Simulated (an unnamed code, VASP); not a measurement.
# One calculation of NiO2, two programs

```
CELL_PARAMETERS angstrom
1.41141 0.81488 7.02048
-1.41141 0.81488 7.02048
0.00000 -1.62976 7.02048
ATOMIC_POSITIONS crystal
Ni 0.00000 0.00000 0.00000
O 0.37879 0.37879 0.37879
O 0.62121 0.62121 0.62121
```

Alike in both runs: task single point; functional PBEsol; k mesh 11 × 11 × 11; occupations fermi-dirac, width 0.05 eV; collinear spin.

|  | VASP | unnamed code |
| --- | --- | --- |
| version | VASP 6.6.1 | unnamed code |
| potentials or method | VASP PAW PBE potentials, release 64 (Ni, O) | unnamed-code PAW |
| plane-wave cutoff (eV) | 520 | 420 |
| valence electrons in the cell | 22 | 30 |

The unnamed code gave:

| Quantity | Value |
| --- | --- |
| gap on the k mesh at the Fermi level (eV) | 1.22 |
| least direct gap on the mesh (eV) | 1.47 |
| pressure (GPa) | -6.0 |
| traceless stress, the component that is largest in VASP (GPa) | 1.26 |
| rms of the force components (eV/Å) | 0.353 |
| net moment per atom (μB) | 0.00 |

Problem. Estimate VASP's values.

Solution. gap on the k mesh at the Fermi level (eV): 1.20; least direct gap on the mesh (eV): 1.46; pressure (GPa): -5.6; traceless stress, the component that is largest in VASP (GPa): 1.08; rms of the force components (eV/Å): 0.325; net moment per atom (μB): 0.00.

VASP's potentials were made for PBE, not for PBEsol. Atom by atom the forces differ by 0.028 eV/Å (rms over components). The functional is the same, so the differences come from potentials, cutoffs and numerics. VASP's potentials hold 22 valence electrons a cell and the unnamed code's 30, so a difference there can come from the potentials and not from the codes.

Noted on the unnamed code's run: odd divisions of the mesh miss points on the zone boundary, where band edges often lie, so the gap on the mesh can be too wide.

How long it took:

|  | VASP | unnamed code |
| --- | --- | --- |
| wall time | not given | 16 s |
| run on | 1 core | 1 thread |
| processor | virtual AMD Turin | Intel Xeon at 2.3 GHz |
| launch command | `mpirun -np 1 vasp_std > vasp.out` | `dft run input.yaml --threads 1 --pin off --max-ram 3584MiB --backend cpu --events-out ev --progress --plain --runs-dir out` |

Each time is that of a single run on a host shared with other jobs, which can slow it. A run may also have computed things that aren't shown. The unnamed code was a development build. These times show the scale of the cost.
